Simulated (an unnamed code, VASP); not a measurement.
# MgSnO2 in VASP and in the unnamed code

```
Mg Sn O
1.0
     3.59543    0.00000    0.00003
     0.00000    3.43179    0.00000
    -1.32714    0.00000    5.13200
Mg Sn O
1 1 2
Direct
  0.49962 0.00000 0.50654
  0.98889 0.50000 0.96589
  0.41941 0.50000 0.30851
  0.09208 0.00000 0.71905
```

Change from the starting cell: the structure that the rattled cell fell into.

Alike in both runs: functional PBE; k mesh 8 × 8 × 6; occupations gaussian, width 0.02 eV; no spin polarisation.

The unnamed code relaxed the structure, and its values are those at the end. VASP's run is a single point on that final structure, the one shown.

```csv
,VASP,unnamed code
version,VASP 6.6.1,unnamed code
potentials or method,"VASP PAW PBE potentials, release 64 (Mg, Sn_d, O)","scalar-relativistic, plane waves, PAW"
plane-wave cutoff (eV),600,420
valence electrons in the cell,28,36
```

|  | VASP | unnamed code | unnamed code less VASP |
| --- | --- | --- | --- |
| gap on the k mesh at the Fermi level (eV) | 1.27 | 1.28 | +0.016 |
| least direct gap on the mesh (eV) | 1.84 | 1.85 | +0.014 |
| pressure (GPa) | -0.2 | 0.0 | +0.15 |
| rms of the force components (eV/Å) | 0.026 | 0.003 | -0.0233 |

VASP's potentials hold 28 valence electrons a cell and the unnamed code's 36, so a difference there can come from the potentials and not from the codes.

Run times:

|  | VASP | unnamed code |
| --- | --- | --- |
| wall time | not given | 34 s |
| run on | 1 core | 1 thread |
| processor | Intel Xeon 8259CL | Intel Xeon 6975P-C (Granite Rapids) |
| launch command | `mpirun -np 1 vasp_std > vasp.out` | `dft run input.yaml --threads 1 --pin off --max-ram 2560MiB --backend cpu --events-out ev --progress --plain --runs-dir out` |

Each run was timed once on a shared host, so it is rough. The unnamed code's time covers its whole relaxation, of 4 steps. The unnamed code was a development build.
